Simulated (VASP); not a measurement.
Input of a VASP 6.6.1 run:

INCAR

```
SYSTEM = Al2Cu
ALGO = Fast ; EDIFF = 1E-6
ENCUT = 520 ; GGA = PE
ISIF = 2 ; ISMEAR = 0
LASPH = .TRUE. ; LCHARG = .FALSE.
LREAL = .FALSE. ; LWAVE = .FALSE.
NBANDS = 16 ; NELM = 100
PREC = Accurate ; SIGMA = 0.15
```

Contents of KPOINTS:

```
k-points
0
G
  16 16 16
  0 0 0
```

The input POSCAR:

```
Al2Cu
1.0
   -2.0446280232      2.0446280232      3.1803544554
    2.0446280232     -2.0446280232      3.1803544554
    2.0446280232      2.0446280232     -3.1803544554
Al Cu
2 1
Direct
    0.7500000000      0.2500000000      0.5000000000
    0.2500000000      0.7500000000      0.5000000000
    0.5000000000      0.5000000000      0.0000000000
```

Potentials or basis: VASP PAW PBE potentials, release 64 (Al, Cu).

Launch:

```console
$ cat potpaw_PBE.64/Al/POTCAR potpaw_PBE.64/Cu/POTCAR > POTCAR
$ mpirun -np 1 vasp_std > vasp.out
```

Q: Predict the band gap on the k mesh.

A: Zero (an odd number of electrons rules out a gap without spin polarisation).

Q: What does it give for the pressure?

A: -6.8 GPa.

Stress tensor (GPa, compression positive):
```
 -4.93   0.00   0.00
  0.00  -4.93   0.00
  0.00   0.00 -10.44
```

Caveat: the cell differs from its parent crystal (strain +0.1000 x Voigt [0, 0, 1, 0, 0, 0]); the stress differs along the axes, from -10 to -5 GPa.

Run time: the PBE single point behind this (3 atoms in its input) took 2.5 min of wall time on one MPI rank of Intel Xeon 6975P-C (Granite Rapids). The host was shared, so the time is rough.
